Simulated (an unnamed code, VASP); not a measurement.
# One calculation of Si, two programs

```
Si
1.0
     0.00000    1.98086    1.98086
     1.98086    0.00000    1.98086
     1.98086    1.98086    0.00000
Si
1
Direct
  0.00000 0.00000 0.00000
```

Alike in both runs: task single point; functional LDA; k mesh 16 × 16 × 16; occupations fermi-dirac, width 0.1 eV; no spin polarisation.

|  | VASP | unnamed code |
| --- | --- | --- |
| version | VASP 6.6.1 | unnamed code |
| potentials or method | VASP PAW LDA potentials, release 64 (Si), cutoff 520 eV | plane waves (420 eV) with PAW, scalar-relativistic |
| valence electrons in the cell | 4 | 4 |

|  | VASP | unnamed code | unnamed code less VASP |
| --- | --- | --- | --- |
| pressure (GPa) | -8.0 | -8.0 | -0.02 |

LDA's correlation is that of Perdew and Zunger in VASP and of Perdew and Wang (1992) in the unnamed code.

Cost of the runs:

|  | VASP | unnamed code |
| --- | --- | --- |
| wall time | not given | 0.46 s |
| run on | 1 core | 2 threads |
| processor | AMD EPYC 9R45 (Zen 5) | Arm Neoverse V2 |
| launch command | `mpirun -np 1 vasp_std > vasp.out` | not recorded |

Each time is that of a single run on a shared host, so it is rough. A run may also have computed things that aren't shown. The unnamed code was a development build. These times show the scale of the cost.
